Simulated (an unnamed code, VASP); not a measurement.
# Two plane-wave programs on Si

INCAR

```
  PREC = Accurate
  ENCUT = 520
  EDIFF = 1E-7
  ISMEAR = -1
  SIGMA = 0.1
  LREAL = F
  LASPH = T
  NELM = 80
  ALGO = Normal
  ISIF = 2
  LWAVE = F
  LCHARG = F
  GGA = PE
  NBANDS = 11
```

Contents of KPOINTS:

```
regular mesh
0
Gamma
  18 18 18
```

POSCAR

```
Si
1.0
   -2.3169361936      2.3169361936      1.2587516249
    2.3169361936     -2.3169361936      1.2587516249
    2.3169361936      2.3169361936     -1.2587516249
Si
2
Direct
   -0.3750000000     -0.1250000000     -0.2500000000
    0.3750000000      0.1250000000      0.2500000000
```

Input for the unnamed code:

```yaml
crystal:
  lattice:
    - [-2.3169361936, 2.3169361936, 1.2587516249]
    - [2.3169361936, -2.3169361936, 1.2587516249]
    - [2.3169361936, 2.3169361936, -1.2587516249]
  atoms:
    - { symbol: Si, position: [-0.375, -0.125, -0.25] }
    - { symbol: Si, position: [0.375, 0.125, 0.25] }
kpoints:
  mp_grid: { grid: [18, 18, 18] }
scf:
  occupations: { method: fermi_dirac, width: 0.1 }
hamiltonian:
  xc: pbe
  pseudopotentials: { kind: paw }
output:
  forces: true
  stress: true
  eigenvalues: true
  populations: true
  write_density: true
  write_potential: true
  elf: true
  volumetric_format: npy
```

Change from the starting cell: volume scaled by 0.88, PAW files.

Alike in both runs: task single point; functional PBE; k mesh 18 × 18 × 18; occupations fermi-dirac, width 0.1 eV; no spin polarisation.

```csv
,VASP,unnamed code
version,VASP 6.6.1,unnamed code
potentials or method,"VASP PAW PBE potentials, release 64 (Si)","PAW with the unnamed code's default frozen-core files, scalar-relativistic"
plane-wave cutoff (eV),520,420
valence electrons in the cell,8,8
```

The unnamed code gave:

| Property | Result |
| --- | --- |
| pressure (GPa) | 18.2 |

Estimate VASP's values.

pressure (GPa): 18.1.

Time and hardware:

- unnamed code: 5.5 s of wall time on 1 thread of an Intel Xeon Platinum 8488C (Sapphire Rapids), started by `dft run input.yaml --threads 1 --pin off --max-ram 2048MiB --backend cpu --events-out ev --progress --plain --runs-dir out`.

Each time is that of a single run on a shared host, so it is rough. A time includes anything else that the run computed. The unnamed code was a development build.
